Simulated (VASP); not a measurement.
# InP (P1) in VASP: notebook

The runs below take InP through single point, with LDA.

Everything below comes from runs of VASP 6.6.1. Logs are shortened: lines on timing, memory, paths and dates and some standing lists are left out, and cuts for length are marked.

### Step 1. The cell of the first run

The typed cell holds 2 atoms: a = 4.260 Å, b = 4.088 Å, c = 4.213 Å, α = 58.55°, β = 58.05°, γ = 59.84°.

### Step 2. Single point, LDA

INCAR reads:

```
SYSTEM = InP
PREC = Accurate
ENCUT = 520
EDIFF = 1E-6
ISMEAR = 0
SIGMA = 0.01
LREAL = .FALSE.
LASPH = .TRUE.
NELM = 60
ALGO = Normal
ISIF = 2
LWAVE = .FALSE.
LCHARG = .TRUE.
LELF = .TRUE.
LVHAR = .TRUE.
NBANDS = 16
```

KPOINTS reads:

```
regular mesh
0
G
  4 4 4
  0 0 0
```

POSCAR reads:

```
InP
1.0
    0.0081000000      3.0755200000      2.9481400000
    2.9108200000      0.0869400000      2.8693000000
    2.9355600000      3.0214200000      0.0622000000
In P
1 1
Direct
    0.9929800000      0.0345700000      0.9994200000
    0.2163400000      0.2740300000      0.2830000000
```

Potentials or basis: VASP PAW LDA potentials, release 64 (In_d, P).

On the command line:

```
$ cat potpaw_LDA.64/In_d/POTCAR potpaw_LDA.64/P/POTCAR > POTCAR
$ mpirun -np 1 vasp_std > vasp.out
```

OUTCAR:

```text
SYSTEM = InP
   PREC = Accurate
   ENCUT = 520
   EDIFF = 1E-6
   ISMEAR = 0
   LREAL = .FALSE.
   LASPH = .TRUE.
   NELM = 60
   ISIF = 2

 ion  position               nearest neighbor table
   1  0.993  0.035  0.999-   2 2.41   2 2.52   2 2.58   2 2.67
   2  0.216  0.274  0.283-   1 2.41   1 2.52   1 2.58   1 2.67

  LATTYP: Found a triclinic cell.
 ALAT       =     4.1669664698
 B/A-ratio  =     0.9866063018
 C/A-ratio  =     0.9810954962
 COS(alpha) =     0.0140402996
 COS(beta)  =     0.4674543465
 COS(gamma) =     0.5187544333

  Lattice vectors:

 A1 = (   2.9027200000,  -2.9885800000,  -0.0788400000)
 A2 = (   2.9274600000,  -0.0541000000,  -2.8859400000)
 A3 = (   2.9108200000,   0.0869400000,   2.8693000000)

Analysis of symmetry for initial positions (statically):
=====================================================================
 Subroutine PRICEL returns:
 Original cell was already a primitive cell.

 Routine SETGRP: Setting up the symmetry group for a
 triclinic supercell.

 Subroutine GETGRP returns: Found  1 space group operations
 (whereof  1 operations were pure point group operations)
 out of a pool of  2 trial point group operations.

The static configuration has the point symmetry C_1 .

Analysis of symmetry for dynamics (positions and initial velocities):
=====================================================================
 Subroutine PRICEL returns:
 Original cell was already a primitive cell.

 Routine SETGRP: Setting up the symmetry group for a
 triclinic supercell.

 Subroutine GETGRP returns: Found  1 space group operations
 (whereof  1 operations were pure point group operations)
 out of a pool of  2 trial point group operations.

The dynamic configuration has the point symmetry C_1 .

 Subroutine INISYM returns: Found  1 space group operations
 (whereof  1 operations are pure point group operations),
 and found     1 'primitive' translations

----------------------------------------------------------------------------------------

                                     Primitive cell

  volume of cell :      50.4540

  direct lattice vectors                    reciprocal lattice vectors
     0.008100000  3.075520000  2.948140000    -0.171719787  0.163355667  0.169254957
     2.910820000  0.086940000  2.869300000     0.172756753 -0.171521295  0.178457551
     2.935560000  3.021420000  0.062200000     0.169823516  0.169625024 -0.177420585

  length of vectors
     4.260330778  4.088192036  4.213117631     0.291238733  0.301846895  0.298480719

  position of ions in fractional coordinates (direct lattice)
     0.992980000  0.034570000  0.999420000
     0.216340000  0.274030000  0.283000000

  ion indices of the primitive-cell ions
   primitive index   ion index
                 1           1
                 2           2

----------------------------------------------------------------------------------------

 KPOINTS: regular mesh

Automatic generation of k-mesh.
 Grid dimensions read from file:
 generate k-points for:    4    4    4

 Generating k-lattice:

  Cartesian coordinates                     Fractional coordinates (reciprocal lattice)
    -0.042929947  0.040838917  0.042313739     0.250000000  0.000000000 -0.000000000
     0.043189188 -0.042880324  0.044614388     0.000000000  0.250000000 -0.000000000
     0.042455879  0.042406256 -0.044355146     0.000000000  0.000000000  0.250000000

  Length of vectors
     0.072809683  0.075461724  0.074620180

  Shift w.r.t. Gamma in fractional coordinates (k-lattice)
     0.000000000  0.000000000  0.000000000

 Subroutine IBZKPT returns following result:
 ===========================================

 Found     36 irreducible k-points:

 Following reciprocal coordinates:
            Coordinates               Weight
  0.000000  0.000000  0.000000      1.000000
  0.250000  0.000000  0.000000      2.000000
  0.500000  0.000000  0.000000      1.000000
  0.000000  0.250000 -0.000000      2.000000
  0.250000  0.250000 -0.000000      2.000000
  0.500000  0.250000  0.000000      2.000000
[... 16 lines left out ...]
  0.000000 -0.250000  0.250000      2.000000
  0.250000 -0.250000  0.250000      2.000000
 [... further k-points ...]
   k-points           NKPTS =     36   k-points in BZ     NKDIM =     36   number of bands    NBANDS=     16
   number of dos      NEDOS =    301   number of ions     NIONS =      2
   total plane-waves  NPLWV =  30720
   dimension x,y,z NGX =    32 NGY =   30 NGZ =   32
   dimension x,y,z NGXF=    64 NGYF=   60 NGZF=   64
   ions per type =               1   1
   NGX,Y,Z   is equivalent  to a cutoff of  12.49, 12.20, 12.63 a.u.
   NGXF,Y,Z  is equivalent  to a cutoff of  24.97, 24.40, 25.25 a.u.
 SYSTEM =  InP
   PREC   = accura    normal or accurate (medium, high low for compatibility)
   ISTART =      0    job   : 0-new  1-cont  2-samecut
   ICHARG =      2    charge: 1-file 2-atom 10-const
   ISPIN  =      1    spin polarized calculation?
   LNONCOLLINEAR =      F non collinear calculations
   LSORBIT =      F    spin-orbit coupling
   LASPH  =      T    aspherical Exc in radial PAW
   ENCUT  =  520.0 eV  38.22 Ry    6.18 a.u.   7.92  7.60  7.83*2*pi/ulx,y,z
   NELM   =     60;   NELMIN=  2; NELMDL= -5     # of ELM steps
   EDIFF  = 0.1E-05   stopping-criterion for ELM
   LREAL  =      F    real-space projection
   EDIFFG = 0.1E-04   stopping-criterion for IOM
   NSW    =      0    number of steps for IOM
   IBRION =     -1    ionic relax: 0-MD 1-quasi-New 2-CG
   NFREE  =      0    steps in history (QN), initial steepest desc. (CG)
   ISIF   =      2    stress and relaxation
   ISYM   =      2    0-nonsym 1-usesym 2-fastsym
   POTIM  = 0.5000    time-step for ionic-motion
   TEBEG  =    0.0;   TEEND  =   0.0 temperature during run
   PSTRESS=    0.0 pullay stress
   NELECT =      18.0000    total number of electrons
   NUPDOWN=      -1.0000    fix difference up-down
   EMIN   =  10.00;   EMAX   =-10.00  energy-range for DOS
   EFERMI =   0.00;   METHOD = LEGACY
   ISMEAR =     0;   SIGMA  =   0.01  broadening in eV -4-tet -1-fermi 0-gaus
   EFERMI_NEDOS =   21; number of points for ismear=-14 and -15
   IALGO  =     38    algorithm
   IMIX   =      4    mixing-type and parameters
     AMIX     =   0.40;   BMIX     =  1.00
     AMIX_MAG =   1.60;   BMIX_MAG =  1.00
  volume/ion in A,a.u.               =      25.23       170.24
  Fermi-wavevector in a.u.,A,eV,Ry     =   1.161093  2.194148 18.342524  1.348137
  Thomas-Fermi vector in A             =   2.297669
   LORBIT       =      0    0 simple, 1 ext, 2 COOP (PROOUT), +10 PAW based schemes
   GGA     = CA    functional components
   LHFCALC =     F    Hartree Fock is set to
   AEXX    =    0.0000 exact exchange contribution
   IVDW    =     0    specifies the selected vdW correction
   LEPSILON=     F    determine dielectric tensor
   LRPA    =     F    only Hartree local field effects (RPA)
 non-spin polarized calculation
 Gauss-broadening in eV      SIGMA  =   0.01
  energy-cutoff  :      520.00
  volume of cell :       50.45
 maximum number of plane-waves:      1370
   NGX = 15   NGY = 15   NGZ = 15

 number of electron      17.9999999 magnetization

 Free energy of the ion-electron system (eV)
  ---------------------------------------------------
  ext. energy  EPLUGINS =         0.00000000
  ---------------------------------------------------
  free energy    TOTEN  =        -9.43429650 eV

  energy without entropy =       -9.43429650  energy(sigma->0) =       -9.43429650

 E-fermi :   5.2723     XC(G=0):  -9.5887

 val. band max:        5.1628203091   @ k =   0.0000   0.0000   0.0000
 cond. band min:       5.5060047225   @ k =   0.0000   0.0000   0.0000
 fundamental gap:      0.3431844135
 Fermi energy:         5.2723459167

 k-point     1 :       0.0000    0.0000    0.0000
  band No.  band energies     occupation
      1      -9.3062      2.00000
      2      -9.2328      2.00000
      3      -9.2183      2.00000
      4      -9.0884      2.00000
      5      -9.0858      2.00000
      6      -6.5026      2.00000
[... 8 lines left out ...]
     15      14.1495      0.00000
     16      14.7270      0.00000

 k-point     2 :       0.2500    0.0000    0.0000
  band No.  band energies     occupation
      1      -9.3253      2.00000
      2      -9.2397      2.00000
      3      -9.2131      2.00000
      4      -9.0857      2.00000
      5      -9.0802      2.00000
      6      -5.8735      2.00000
[... 8 lines left out ...]
     15      13.8165      0.00000
     16      14.1278      0.00000

 k-point     3 :       0.5000    0.0000    0.0000
  band No.  band energies     occupation
      1      -9.3676      2.00000
      2      -9.2315      2.00000
      3      -9.2056      2.00000
      4      -9.0769      2.00000
      5      -9.0692      2.00000
      6      -4.9397      2.00000
[... 8 lines left out ...]
     15      15.2374      0.00000
     16      15.8299      0.00000

 k-point     4 :       0.0000    0.2500   -0.0000
  band No.  band energies     occupation
      1      -9.3445      2.00000
      2      -9.2279      2.00000
      3      -9.1951      2.00000
      4      -9.0883      2.00000
      5      -9.0800      2.00000
      6      -5.7881      2.00000
[... 8 lines left out ...]
     15      13.4454      0.00000
     16      13.9391      0.00000
[... 324 lines left out ...]
 k-point    22 :      -0.2500    0.5000    0.2500
  band No.  band energies     occupation
      1      -9.4105      2.00000
      2      -9.1975      2.00000
      3      -9.1348      2.00000
      4      -9.1093      2.00000
      5      -9.0665      2.00000
      6      -4.0031      2.00000
[... 8 lines left out ...]
     15      16.5437      0.00000
     16      16.9925      0.00000

 k-point    23 :       0.0000   -0.2500    0.2500
  band No.  band energies     occupation
      1      -9.3968      2.00000
      2      -9.1871      2.00000
      3      -9.1589      2.00000
      4      -9.0947      2.00000
      5      -9.0797      2.00000
      6      -4.7671      2.00000
[... 8 lines left out ...]
     15      15.5824      0.00000
     16      16.9046      0.00000

 k-point    24 :       0.2500   -0.2500    0.2500
  band No.  band energies     occupation
      1      -9.4091      2.00000
      2      -9.1796      2.00000
      3      -9.1625      2.00000
      4      -9.0972      2.00000
      5      -9.0699      2.00000
      6      -4.4721      2.00000
[... 8 lines left out ...]
     15      15.9492      0.00000
     16      16.5940      0.00000

 [... further k-points ...]

------------------------ aborting loop because EDIFF is reached ----------------------------------------

  FORCE on cell =-STRESS in cart. coord.  units (eV):
  Direction    XX          YY          ZZ          XY          YZ          ZX
  --------------------------------------------------------------------------------------
  -------------------------------------------------------------------------------------
  Total       -0.0349376     -0.3794527      0.1093418      0.6251879     -1.4965140     -0.3153604
  in kB       -1.1094519    -12.0495955      3.4721720     19.8529657    -47.5220998    -10.0143325
  external PRESSURE =      -3.2289585 kB  Pullay stress =       0.0000000 kB

 VOLUME and BASIS-vectors are now :
 -----------------------------------------------------------------------------
  energy-cutoff  :      520.00
  volume of cell :       50.45
      direct lattice vectors                 reciprocal lattice vectors
     0.008100000  3.075520000  2.948140000    -0.171719787  0.163355667  0.169254957
     2.910820000  0.086940000  2.869300000     0.172756753 -0.171521295  0.178457551
     2.935560000  3.021420000  0.062200000     0.169823516  0.169625024 -0.177420585

 POSITION                                       TOTAL-FORCE (eV/Angst)
 -----------------------------------------------------------------------------------
      3.04253      6.07660      3.08880         0.926625      0.393653     -0.791839
      1.63017      1.54424      1.44168        -0.926625     -0.393653      0.791839
 -----------------------------------------------------------------------------------
    total drift:                                0.000058      0.000055     -0.000045

  FREE ENERGIE OF THE ION-ELECTRON SYSTEM (eV)
  ---------------------------------------------------
  free  energy   TOTEN  =        -9.4342965012 eV

  energy  without entropy=       -9.4342965012  energy(sigma->0) =       -9.43429650
```

Wall time 35 s (1 thread of Intel Xeon 8259CL, shared host); peak memory 0.17 GiB.

Results:

| Item | Value |
| --- | --- |
| Free energy | -9.4343 eV |
| Pressure | -0.3 GPa |
| Largest force | 1.281 eV/Å |
| Band gap on the k mesh | 0.34 eV |

Forces in eV/Å, atoms in the order of the input:
```
In   0.927  0.394 -0.792
P   -0.927 -0.394  0.792
```

Stress tensor (GPa, compression positive):
```
-0.11  1.99 -1.00
 1.99 -1.20 -4.75
-1.00 -4.75  0.35
```

Caveat: the k points lie up to 0.47 Å⁻¹ apart; spin-orbit coupling is left out, which moves the levels of the heavy elements; forces of over 1 eV/Å act on the atoms, so gaps and moduli don't describe the material at rest.

### Step 3. Single point, LDA

INCAR reads:

```
ALGO = Normal
EDIFF = 1E-6
ENCUT = 520
ISIF = 2
ISMEAR = 0
LASPH = True
LCHARG = True
LELF = True
LREAL = False
LVHAR = True
LWAVE = False
NBANDS = 16
NELM = 100
PREC = Accurate
SIGMA = 0.01
```

KPOINTS reads:

```
k-points
0
Gamma
  4 4 4
```

Changes to POSCAR since step 2:

```diff
@@ -9,2 +9,2 @@
     0.9929800000      0.0345700000      0.9994200000
-    0.2163400000      0.2740300000      0.2830000000
+    0.2170170198      0.2747438302      0.2822903177
```

Potentials or basis: VASP PAW LDA potentials, release 64 (In_d, P).

On the command line:

```
$ cat potpaw_LDA.64/In_d/POTCAR potpaw_LDA.64/P/POTCAR > POTCAR
$ mpirun -np 1 vasp_std > vasp.out
```

Wall time 40 s (1 thread of Intel Xeon 8259CL, shared host); peak memory 0.17 GiB.

Results (log left out):

```yaml
Free_energy: -9.4374 eV
Pressure: -0.3 GPa
Largest_force: 1.256 eV/Å
Band_gap_on_the_k_mesh: 0.35 eV
```

Forces in eV/Å, atoms in the order of the input:
```
In   0.924  0.381 -0.761
P   -0.924 -0.381  0.761
```

Stress tensor (GPa, compression positive):
```
-0.14  1.89 -0.96
 1.89 -1.23 -4.75
-0.96 -4.75  0.35
```

Levels at points of the mesh, in eV from the valence-band top:
| k point | band 5 | band 6 | band 7 | band 8 | band 9 | band 10 | band 11 | band 12 | band 13 | band 14 |
| --- | --- | --- | --- | --- | --- | --- | --- | --- | --- | --- |
| (0.00, 0.00, 0.00) | -14.24 | -11.66 | -0.44 | -0.02 | 0.00 | 0.35 | 3.45 | 3.85 | 4.26 | 8.08 |
| (0.50, 0.00, 0.00) | -14.23 | -10.10 | -5.68 | -1.35 | -0.74 | 1.11 | 4.30 | 4.79 | 6.67 | 9.05 |
| (0.00, 0.50, 0.00) | -14.22 | -9.80 | -5.91 | -1.56 | -0.91 | 0.86 | 3.94 | 4.90 | 6.69 | 9.07 |
| (0.50, 0.50, 0.00) | -14.21 | -9.18 | -5.89 | -2.72 | -2.45 | 1.18 | 1.93 | 8.59 | 9.24 | 9.55 |
| (0.00, 0.00, 0.50) | -14.23 | -9.75 | -6.32 | -1.19 | -1.17 | 1.24 | 4.29 | 4.99 | 6.82 | 8.89 |
| (0.50, 0.00, 0.50) | -14.22 | -9.34 | -6.19 | -2.33 | -2.32 | 1.54 | 2.18 | 8.36 | 9.22 | 9.53 |
| (0.00, 0.50, 0.50) | -14.21 | -9.27 | -5.95 | -2.65 | -2.35 | 1.38 | 1.96 | 8.76 | 9.07 | 9.35 |
| (0.50, 0.50, 0.50) | -14.22 | -10.04 | -5.98 | -1.21 | -0.79 | 1.34 | 4.11 | 5.23 | 6.72 | 8.96 |

Caveat: the k points lie up to 0.47 Å⁻¹ apart; spin-orbit coupling is left out, which moves the levels of the heavy elements; forces of over 1 eV/Å act on the atoms, so gaps and moduli don't describe the material at rest.

### Step 4. Single point, LDA

INCAR reads:

```
SYSTEM = InP
ALGO = Normal
EDIFF = 1E-7
ENCUT = 520
GGA = CA
ISIF = 2
ISMEAR = 0
LASPH = .True.
LCHARG = .False.
LREAL = .False.
LWAVE = .False.
NBANDS = 16
NELM = 100
PREC = Accurate
SIGMA = 0.01
```

KPOINTS reads:

```
k-points
0
Gamma
  4 4 4
  0 0 0
```

Changes to POSCAR since step 3:

```diff
@@ -9,2 +9,2 @@
     0.9929800000      0.0345700000      0.9994200000
-    0.2170170198      0.2747438302      0.2822903177
+    0.2156629802      0.2733161698      0.2837096823
```

On the command line:

```
$ cat potpaw_LDA.64/In_d/POTCAR potpaw_LDA.64/P/POTCAR > POTCAR
$ mpirun -np 1 vasp_std > vasp.out
```

Wall time 43 s (1 thread of Intel Xeon 8259CL, shared host); peak memory 0.17 GiB.

It converged, with:

- Free energy: -9.4311 eV
- Pressure: -0.3 GPa
- Largest force: 1.306 eV/Å
- Band gap on the k mesh: 0.34 eV

Forces in eV/Å, atoms in the order of the input:
```
In   0.929  0.406 -0.823
P   -0.929 -0.406  0.823
```

Stress tensor (GPa, compression positive):
```
-0.08  2.08 -1.04
 2.08 -1.17 -4.75
-1.04 -4.75  0.35
```

Levels at points of the mesh, in eV from the valence-band top:
| k point | band 7 | band 8 | band 9 | band 10 | band 11 | band 12 |
| --- | --- | --- | --- | --- | --- | --- |
| (0.00, 0.00, 0.00) | -0.47 | -0.03 | 0.00 | 0.34 | 3.44 | 3.84 |
| (0.50, 0.00, 0.00) | -5.67 | -1.37 | -0.74 | 1.09 | 4.29 | 4.77 |
| (0.00, 0.50, 0.00) | -5.91 | -1.58 | -0.91 | 0.85 | 3.91 | 4.90 |
| (0.50, 0.50, 0.00) | -5.90 | -2.74 | -2.45 | 1.15 | 1.93 | 8.58 |
| (0.00, 0.00, 0.50) | -6.34 | -1.20 | -1.18 | 1.24 | 4.28 | 4.99 |
| (0.50, 0.00, 0.50) | -6.20 | -2.34 | -2.33 | 1.52 | 2.17 | 8.35 |
| (0.00, 0.50, 0.50) | -5.96 | -2.66 | -2.36 | 1.36 | 1.95 | 8.74 |
| (0.50, 0.50, 0.50) | -6.00 | -1.22 | -0.79 | 1.34 | 4.09 | 5.24 |

Caveat: the k points lie up to 0.47 Å⁻¹ apart; spin-orbit coupling is left out, which moves the levels of the heavy elements; forces of over 1 eV/Å act on the atoms, so gaps and moduli don't describe the material at rest.

### Step 5. Single point, LDA

INCAR reads:

```
PREC = Accurate
ENCUT = 520
EDIFF = 1E-6
ISMEAR = 0
SIGMA = 0.01
LREAL = F
LASPH = T
NELM = 60
ALGO = Normal
ISIF = 2
LWAVE = F
LCHARG = F
GGA = CA
NBANDS = 16
```

KPOINTS reads:

```
Automatic mesh
0
Gamma
  4 4 4
```

Changes to POSCAR since step 4:

```diff
@@ -9,2 +9,2 @@
     0.9929800000      0.0345700000      0.9994200000
-    0.2156629802      0.2733161698      0.2837096823
+    0.2190480793      0.2768853208      0.2801612706
```

On the command line:

```
$ cat potpaw_LDA.64/In_d/POTCAR potpaw_LDA.64/P/POTCAR > POTCAR
$ mpirun -np 1 vasp_std > vasp.out
```

Run time: 39 s. Hardware: 1 thread of Intel Xeon 8259CL, shared host; peak memory 0.17 GiB.

The run converged. Its results:

* Free energy: -9.4460 eV
* Pressure: -0.4 GPa
* Largest force: 1.184 eV/Å
* Band gap on the k mesh: 0.36 eV

Forces on the atoms (eV/Å):
```
In   0.916  0.343 -0.667
P   -0.916 -0.343  0.667
```

Stress tensor (GPa, compression positive):
```
-0.21  1.60 -0.83
 1.60 -1.30 -4.75
-0.83 -4.75  0.36
```

Levels at points of the mesh, in eV from the valence-band top:
| k point | band 6 | band 7 | band 8 | band 9 | band 10 | band 11 | band 12 | band 13 |
| --- | --- | --- | --- | --- | --- | --- | --- | --- |
| (0.00, 0.00, 0.00) | -11.65 | -0.41 | -0.01 | 0.00 | 0.36 | 3.46 | 3.86 | 4.26 |
| (0.50, 0.00, 0.00) | -10.08 | -5.69 | -1.32 | -0.74 | 1.14 | 4.31 | 4.82 | 6.69 |
| (0.00, 0.50, 0.00) | -9.78 | -5.92 | -1.52 | -0.92 | 0.89 | 3.98 | 4.91 | 6.71 |
| (0.50, 0.50, 0.00) | -9.16 | -5.89 | -2.70 | -2.45 | 1.21 | 1.92 | 8.61 | 9.25 |
| (0.00, 0.00, 0.50) | -9.74 | -6.29 | -1.19 | -1.14 | 1.24 | 4.30 | 4.99 | 6.83 |
| (0.50, 0.00, 0.50) | -9.32 | -6.17 | -2.33 | -2.31 | 1.56 | 2.19 | 8.38 | 9.23 |
| (0.00, 0.50, 0.50) | -9.26 | -5.93 | -2.64 | -2.34 | 1.39 | 1.98 | 8.78 | 9.08 |
| (0.50, 0.50, 0.50) | -10.03 | -5.94 | -1.18 | -0.79 | 1.34 | 4.15 | 5.20 | 6.73 |

Caveat: the k points lie up to 0.47 Å⁻¹ apart; spin-orbit coupling is left out, which moves the levels of the heavy elements; forces of over 1 eV/Å act on the atoms, so gaps and moduli don't describe the material at rest.
